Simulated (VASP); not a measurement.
# Mo: single point with PBEsol

The system is Mo.

```
Mo
1.0
     2.87229    0.00000    0.00000
    -1.43614    2.48747    0.00000
     0.00000    0.00000    2.49130
Mo
1
Cartesian
  0.0000 0.0000 1.2457
```

This cell differs from its parent crystal: strain +0.050 along x and y, -0.025 along z.

```yaml
Program: VASP 6.6.1
Task: single point
Functional: PBEsol
Potentials_or_basis: VASP PAW PBE potentials, release 64 (Mo_sv)
Cutoff: 520 eV
k_mesh: 18 × 18 × 18
Occupations: gaussian, width 0.15 eV
Spin: no spin polarisation
```

```
Pressure               : -15.7 GPa
Band gap on the k mesh : zero (bands 7 and 8 overlap by 1.47 eV)
```

Stress tensor (GPa, compression positive):
```
-18.47   0.00   0.00
  0.00 -18.47   0.00
  0.00   0.00 -10.06
```

Levels at points of the mesh, in eV from the Fermi level:
```tsv
k point	band 4	band 5	band 6	band 7	band 8	band 9	band 10	band 11
(0.00, 0.00, 0.00)	-33.86	-6.42	-3.98	-0.79	-0.79	4.17	4.17	12.51
(0.50, 0.00, 0.00)	-33.78	-4.33	-3.24	0.68	1.99	3.63	3.70	8.63
(0.00, 0.00, 0.50)	-34.18	-2.94	0.13	0.13	0.25	0.25	0.69	10.90
(0.50, 0.00, 0.50)	-34.37	-4.82	-2.46	-0.89	4.11	5.99	6.62	6.84
```

Wall time 24 s on 1 thread of Intel(R) Xeon(R) Platinum 8559C (Emerald Rapids), with other jobs on the host, peak memory 0.19 GiB.

Caveat: the cell differs from its parent crystal (strain +0.050 along x and y, -0.025 along z); the stress differs along the axes, from -18 to -10 GPa; the PAW data sets were made with another functional, which shifts forces and pressure a little.
